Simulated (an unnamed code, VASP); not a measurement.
## PbO: VASP beside the unnamed code

The input INCAR:

```
ALGO     = Normal         # electronic algorithm
EDIFF    = 1E-6           # SCF threshold, eV
ENCUT    = 600            # plane-wave cutoff, eV
GGA      = PE             # functional
GGA_COMPAT= False        
ISIF     = 2              # what is computed and relaxed
ISMEAR   = 0              # smearing method
LASPH    = True           # aspherical terms in the spheres
LCHARG   = False          # write CHGCAR
LREAL    = False          # projectors in reciprocal space
LWAVE    = False          # write WAVECAR
NBANDS   = 28             # bands
NELM     = 120            # most SCF steps
PREC     = Accurate       # precision mode
SIGMA    = 0.02           # smearing width, eV
```

The input KPOINTS:

```
k-points
0
Gamma
  8 8 6
```

The input POSCAR:

```
PbO
1.0
    4.0098516480     -0.0473748480     -0.1192320000
   -0.0473748480      3.9327880320      0.0340208640
   -0.1506600000      0.0429883200      4.9082014800
Pb O
2 2
Direct
    0.0485356280      0.5673384662      0.2599705695
    0.4871150362     -0.0087233293      0.8007462764
   -0.0148273953     -0.0395858494     -0.0367363600
    0.4791767311      0.4809681965     -0.0239824771
```

Input for the unnamed code:

```yaml
crystal:
  lattice:
    - [4.009851648, -0.047374848, -0.119232]
    - [-0.047374848, 3.932788032, 0.034020864]
    - [-0.15066, 0.04298832, 4.90820148]
  atoms:
    - { symbol: Pb, position: [0.048535628, 0.5673384662, 0.2599705695] }
    - { symbol: Pb, position: [0.4871150362, -0.0087233293, 0.8007462764] }
    - { symbol: O, position: [-0.0148273953, -0.0395858494, -0.03673636] }
    - { symbol: O, position: [0.4791767311, 0.4809681965, -0.0239824771] }
basis:
  ecutwfc: 420
kpoints:
  mp_grid: { grid: [8, 8, 6] }
hamiltonian:
  xc: pbe
scf:
  occupations: { method: gaussian, width: 0.02 }
output:
  forces: true
  stress: true
  eigenvalues: true
```

Change from the starting cell: all atoms moved at random, cell strained at random.

Alike in both runs: task single point; functional PBE; k mesh 8 × 8 × 6; occupations gaussian, width 0.02 eV; no spin polarisation.

```csv
,VASP,unnamed code
version,VASP 6.6.1,unnamed code
potentials or method,"VASP PAW PBE potentials, release 64 (Pb_d, O)","scalar-relativistic, plane waves, PAW"
plane-wave cutoff (eV),600,420
valence electrons in the cell,40,40
```

|  | VASP | unnamed code | unnamed code less VASP |
| --- | --- | --- | --- |
| gap on the k mesh at the Fermi level (eV) | 1.24 | 1.24 | -0.001 |
| least direct gap on the mesh (eV) | 1.91 | 1.91 | +0.005 |
| pressure (GPa) | 14.3 | 14.2 | -0.08 |
| traceless stress, the component that is largest in VASP (GPa) | -4.93 | -4.84 | +0.085 |
| rms of the force components (eV/Å) | 1.577 | 1.558 | -0.0189 |

Atom by atom the forces differ by 0.023 eV/Å (rms over components).

Neither program's run includes spin-orbit coupling.

Run times:

|  | VASP | unnamed code |
| --- | --- | --- |
| wall time | not given | 64 s |
| run on | 1 core | 1 thread |
| processor | AMD EPYC 7R13 (Zen 3) | not recorded |
| launch command | `mpirun -np 1 vasp_std > vasp.out` | `dft run input.yaml --threads 1 --pin off --max-ram 1331MiB --backend cpu --events-out ev --progress --plain --runs-dir out` |

Each run was timed once on a host shared with other jobs, which can slow it. A run may also have computed things that aren't shown. The unnamed code was a development build.
